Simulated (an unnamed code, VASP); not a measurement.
## Be3H: VASP beside the unnamed code

INCAR

```
SYSTEM = Be3H
PREC = Accurate
ENCUT = 1230
EDIFF = 1E-7
ISMEAR = 0
SIGMA = 0.1
LREAL = .FALSE.
LASPH = .TRUE.
NELM = 120
ALGO = Normal
ISIF = 3
LWAVE = .FALSE.
LCHARG = .FALSE.
GGA = PE
IBRION = 2
NSW = 90
EDIFFG = -0.04
GGA_COMPAT = .FALSE.
NELMIN = 4
```

Contents of KPOINTS:

```
regular mesh
0
G
  6 6 4
  0 0 0
```

The input POSCAR:

```
Be3H
1.0
    4.4580536415      0.0000000000      0.0000000000
   -2.2290268207      3.8607877050      0.0000000000
    0.0000000000      0.0000000000      4.0950075856
Be H
6 2
Direct
    0.0353042579      0.2500000000      0.1583078415
    0.7500000000      0.7853042579      0.1583078415
    0.2146957421      0.9646957421      0.1583078415
    0.7853042579      0.0353042579      0.8416921585
    0.2500000000      0.2146957421      0.8416921585
    0.9646957421      0.7500000000      0.8416921585
    0.3333333333      0.6666666667      0.0475870802
    0.6666666667      0.3333333333      0.9524129198
```

Input for the unnamed code:

```yaml
crystal:
  lattice:
    - [4.4580536415, 0.0, 0.0]
    - [-2.2290268207, 3.860787705, 0.0]
    - [0.0, 0.0, 4.0950075856]
  atoms:
    - { symbol: Be, position: [0.0353042579, 0.25, 0.1583078415] }
    - { symbol: Be, position: [0.75, 0.7853042579, 0.1583078415] }
    - { symbol: Be, position: [0.2146957421, 0.9646957421, 0.1583078415] }
    - { symbol: Be, position: [0.7853042579, 0.0353042579, 0.8416921585] }
    - { symbol: Be, position: [0.25, 0.2146957421, 0.8416921585] }
    - { symbol: Be, position: [0.9646957421, 0.75, 0.8416921585] }
    - { symbol: H, position: [0.3333333333, 0.6666666667, 0.0475870802] }
    - { symbol: H, position: [0.6666666667, 0.3333333333, 0.9524129198] }
basis:
  ecutwfc: 420
kpoints:
  mp_grid: { grid: [6, 6, 4] }
hamiltonian:
  xc: pbe
scf:
  occupations: { method: gaussian, width: 0.1 }
  lower_state_search: "off"
output:
  forces: true
  stress: true
  eigenvalues: true
relax:
  adjacent_minimum: "off"
  f_tol: 0.04
  max_steps: 70
  cell: { stress_tol: 0.4 }
```

Alike in both runs: task relaxation of cell and atoms; functional PBE; k mesh 6 × 6 × 4; occupations gaussian, width 0.1 eV; no spin polarisation.

|  | VASP | unnamed code |
| --- | --- | --- |
| version | VASP 6.6.1 | unnamed code |
| potentials or method | VASP PAW PBE potentials, release 64 (Be, H_h) | scalar-relativistic, plane waves, PAW |
| plane-wave cutoff (eV) | 1230 | 420 |
| valence electrons in the cell | 14 | 14 |

The unnamed code gave:

* gap on the k mesh at the Fermi level, each at its own relaxed structure (eV): none
* relaxed volume (Å³/atom): 7.56
* relaxed length of the cell vector where the two differ most in proportion (Å): 4.415

What did VASP give for the same quantities?

gap on the k mesh at the Fermi level, each at its own relaxed structure (eV): none; relaxed volume (Å³/atom): 7.58; relaxed length of the cell vector where the two differ most in proportion (Å): 4.426.

A gap of «none» marks a metal or a gap that the smearing closes.

The k mesh is coarse, so the values compare programs but aren't converged.

Run times:

|  | VASP | unnamed code |
| --- | --- | --- |
| wall time | not given | 13 s |
| run on | 1 core | 1 thread |
| processor | Intel Xeon Platinum 8259CL (Skylake/Cascade Lake) | Intel Xeon 6975P-C (Granite Rapids) |
| launch command | `mpirun -np 1 vasp_std > vasp.out` | `dft run input.yaml --threads 1 --pin off --max-ram 2560MiB --backend cpu --events-out ev --progress --plain --runs-dir out` |

Each time is that of a single run on a host shared with other jobs, which can slow it. The unnamed code's time covers its whole relaxation, of 10 steps. The unnamed code was a development build.
